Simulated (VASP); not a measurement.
K3Ge: relaxation of cell and atoms with PBEsol

The system is K3Ge.

```
Ge K
1.0
     0.00000    4.31101    4.31101
     4.31101    0.00000    4.31101
     4.31101    4.31101    0.00000
Ge K
1 3
Cartesian
  0.0000 0.0000 0.0000
  4.3110 4.3110 4.3110
  6.4665 6.4665 6.4665
  2.1555 2.1555 2.1555
```

```json
{"Program": "VASP 6.6.1", "Task": "relaxation of cell and atoms", "Functional": "PBEsol", "Potentials or basis": "VASP PAW PBE potentials, release 64 (Ge_d, K_sv)", "Cutoff": "600 eV", "k mesh": "6 × 6 × 6", "Occupations": "fermi-dirac, width 0.05 eV", "Spin": "no spin polarisation", "Dipole correction": "no", "Further INCAR settings": "ALGO = Normal; EDIFF = 1e-06; IBRION = 2; EDIFFG = -0.01; NSW = 60; ISIF = 3"}
```

- Relaxed volume: 37.57 Å³/atom
- Relaxed cell: a = 5.968 Å, b = 5.968 Å, c = 5.968 Å, α = 60.00°, β = 60.00°, γ = 60.00°
- Space group after relaxing (to 0.1 Å): Fm-3m (No. 225)
- Energy gained by relaxing: 4.6 meV/atom
- Ionic steps: 4
- Pressure after relaxing: 0.0 GPa
- Band gap on the k mesh: zero (an odd number of electrons rules out a gap without spin polarisation)

Step by step:
| step | energy change (eV) | largest force (eV/Å) | pressure (GPa) | volume (Å³) |
| --- | --- | --- | --- | --- |
| 1 | 0.0000 | 0.0000 | -0.55 | 160.24 |
| 2 | -0.0094 | 0.0000 | -0.39 | 157.06 |
| 3 | -0.0178 | 0.0000 | -0.09 | 151.72 |
| 4 | -0.0182 | 0.0000 | -0.01 | 150.30 |

Final structure:
```
CELL_PARAMETERS angstrom
0.00000 4.21994 4.21994
4.21994 0.00000 4.21994
4.21994 4.21994 0.00000
ATOMIC_POSITIONS crystal
Ge 0.00000 0.00000 0.00000
K 0.50000 0.50000 0.50000
K 0.75000 0.75000 0.75000
K 0.25000 0.25000 0.25000
```

Levels at points of the mesh, in eV from the Fermi level:
```
           k point  band 19  band 20  band 21  band 22  band 23  band 24
(0.00, 0.00, 0.00)     0.08     0.08     0.08     0.13     2.44     2.44
(0.50, 0.00, 0.00)    -1.35    -0.04    -0.04     1.93     3.05     3.05
(0.50, 0.50, 0.00)    -1.14     0.01     0.01     1.07     1.68     3.83
```

It took 8.3 min on 1 thread of Intel(R) Xeon(R) Platinum 8175M CPU @ 2.50GHz (Skylake/Cascade Lake), with other jobs on the host, peak memory 0.4 GiB.

Caveat: the PAW data sets were made with another functional, which shifts forces and pressure a little.
